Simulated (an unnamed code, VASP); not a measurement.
**Li3TaO4: VASP beside the unnamed code**

The input INCAR:

```
SYSTEM = Li3TaO4
PREC     = Accurate       ! precision mode
ENCUT    = 880            ! plane-wave cutoff, eV
EDIFF    = 1E-6           ! SCF threshold, eV
ISMEAR   = 0              ! smearing method
SIGMA    = 0.05           ! smearing width, eV
LREAL    = .FALSE.        ! projectors in reciprocal space
LASPH    = .TRUE.         ! aspherical terms in the spheres
NELM     = 120            ! most SCF steps
ALGO     = Normal         ! electronic algorithm
ISIF     = 2              ! what is computed and relaxed
LWAVE    = .FALSE.        ! write WAVECAR
LCHARG   = .FALSE.        ! write CHGCAR
GGA      = PS             ! functional
NBANDS   = 33             ! bands
GGA_COMPAT= .FALSE.
```

File KPOINTS:

```
regular mesh
0
G
  10 10 10
  0 0 0
```

POSCAR

```
Li3TaO4
1.0
   -2.0422644308      2.0422644308      4.2529592940
    2.0422644308     -2.0422644308      4.2529592940
    2.0422644308      2.0422644308     -4.2529592940
Li Ta O
3 1 4
Direct
    0.5267460825      0.5267460825      0.0000000000
    0.2522589647      0.7522589647      0.5000000000
    0.7522589647      0.2522589647      0.5000000000
   -0.0006580709     -0.0006580709      0.0000000000
   -0.0003340163      0.4996659837      0.5000000000
    0.7715339117      0.7715339117      0.0000000000
    0.4996659837     -0.0003340163      0.5000000000
    0.2230152563      0.2230152563      0.0000000000
```

Input for the unnamed code:

```yaml
crystal:
  lattice:
    - [-2.0422644308, 2.0422644308, 4.252959294]
    - [2.0422644308, -2.0422644308, 4.252959294]
    - [2.0422644308, 2.0422644308, -4.252959294]
  atoms:
    - { symbol: Li, position: [0.5267460825, 0.5267460825, 0.0] }
    - { symbol: Li, position: [0.2522589647, 0.7522589647, 0.5] }
    - { symbol: Li, position: [0.7522589647, 0.2522589647, 0.5] }
    - { symbol: Ta, position: [-0.0006580709, -0.0006580709, 0.0] }
    - { symbol: O, position: [-0.0003340163, 0.4996659837, 0.5] }
    - { symbol: O, position: [0.7715339117, 0.7715339117, 0.0] }
    - { symbol: O, position: [0.4996659837, -0.0003340163, 0.5] }
    - { symbol: O, position: [0.2230152563, 0.2230152563, 0.0] }
basis:
  ecutwfc: 420
kpoints:
  mp_grid: { grid: [10, 10, 10] }
hamiltonian:
  xc: pbesol
scf:
  occupations: { method: gaussian, width: 0.05 }
output:
  forces: true
  stress: true
  eigenvalues: true
```

Change from the starting cell: mode 1 (-167.1 1/cm) frozen in, largest displacement +0.228 Å.

Alike in both runs: task single point; functional PBEsol; k mesh 10 × 10 × 10; occupations gaussian, width 0.05 eV; no spin polarisation.

|  | VASP | unnamed code |
| --- | --- | --- |
| version | VASP 6.6.1 | unnamed code |
| potentials or method | VASP PAW PBE potentials, release 64 (Li_sv, Ta_sv_GW, O) | scalar-relativistic, plane waves, PAW |
| plane-wave cutoff (eV) | 880 | 420 |
| valence electrons in the cell | 46 | 46 |

```csv
,VASP,unnamed code,unnamed code less VASP
gap on the k mesh at the Fermi level (eV),1.61,1.62,+0.006
least direct gap on the mesh (eV),1.68,1.68,+0.008
pressure (GPa),0.6,0.2,-0.40
"traceless stress, the component that is largest in VASP (GPa)",1.15,0.92,-0.230
rms of the force components (eV/Å),0.034,0.025,-0.0090
```

VASP's potentials were made for PBE, not for PBEsol. Atom by atom the forces differ by 0.021 eV/Å (rms over components).

Spin-orbit coupling is off throughout.

How long it took:

|  | VASP | unnamed code |
| --- | --- | --- |
| wall time | not given | 3.6 s |
| run on | 1 core | 2 threads |
| processor | Intel Xeon Platinum 8259CL (Skylake/Cascade Lake) | AMD EPYC 9R45 (Zen 5) |
| launch command | `mpirun -np 1 vasp_std > vasp.out` | `dft run input.yaml --threads 2 --pin off --max-ram 5120MiB --backend cpu --events-out ev --progress --plain --runs-dir out` |

Each run was timed once on a shared host, so it is rough. A run may also have computed things that aren't shown. The unnamed code was a development build.
